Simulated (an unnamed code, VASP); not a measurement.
# Bi: VASP beside the unnamed code

INCAR

```
PREC     = Accurate       # precision mode
ENCUT    = 520            # plane-wave cutoff, eV
EDIFF    = 1E-7           # SCF threshold, eV
ISMEAR   = -1             # smearing method
SIGMA    = 0.1            # smearing width, eV
LREAL    = F              # projectors in reciprocal space
LASPH    = T              # aspherical terms in the spheres
NELM     = 100            # most SCF steps
ALGO     = Normal         # electronic algorithm
ISIF     = 2              # what is computed and relaxed
LWAVE    = F              # write WAVECAR
LCHARG   = F              # write CHGCAR
GGA      = RE             # functional
NBANDS   = 14             # bands
```

File KPOINTS:

```
regular mesh
0
Gamma
  18 18 18
```

File POSCAR:

```
Bi
1.0
    0.0000000000      2.4275186197      2.4275186197
    2.4275186197      0.0000000000      2.4275186197
    2.4275186197      2.4275186197      0.0000000000
Bi
1
Direct
    0.0000000000      0.0000000000      0.0000000000
```

Input for the unnamed code:

```yaml
crystal:
  lattice:
    - [0.0, 2.4275186197, 2.4275186197]
    - [2.4275186197, 0.0, 2.4275186197]
    - [2.4275186197, 2.4275186197, 0.0]
  atoms:
    - { symbol: Bi, position: [0.0, 0.0, 0.0] }
hamiltonian:
  xc: revpbe
  pseudopotentials:
    kind: paw
    paw:
      Bi: "pseudopotentials/Bi.paw"
basis:
  ecutwfc: 420
  fft_grid_basis: typed
kpoints:
  mp_grid: { grid: [18, 18, 18], shift: [0, 0, 0] }
magnetization:
  spin_polarized: false
scf:
  occupations: { method: fermi_dirac, width: 0.1 }
output:
  stress: true
```

Alike in both runs: task single point; functional revPBE; k mesh 18 × 18 × 18; occupations fermi-dirac, width 0.1 eV; no spin polarisation.

|  | VASP | unnamed code |
| --- | --- | --- |
| version | VASP 6.6.1 | unnamed code |
| potentials or method | VASP PAW PBE potentials, release 64 (Bi_d) | plane waves (420 eV) with PAW, scalar-relativistic |
| plane-wave cutoff (eV) | 520 | 420 |
| valence electrons in the cell | 15 | 15 |

|  | VASP | unnamed code | unnamed code less VASP |
| --- | --- | --- | --- |
| pressure (GPa) | 7.9 | 8.0 | +0.06 |

VASP's potentials were made for PBE, not for revPBE. With one functional, cell and mesh, what is left measures potentials, basis and numerics.

Neither program's run includes spin-orbit coupling.
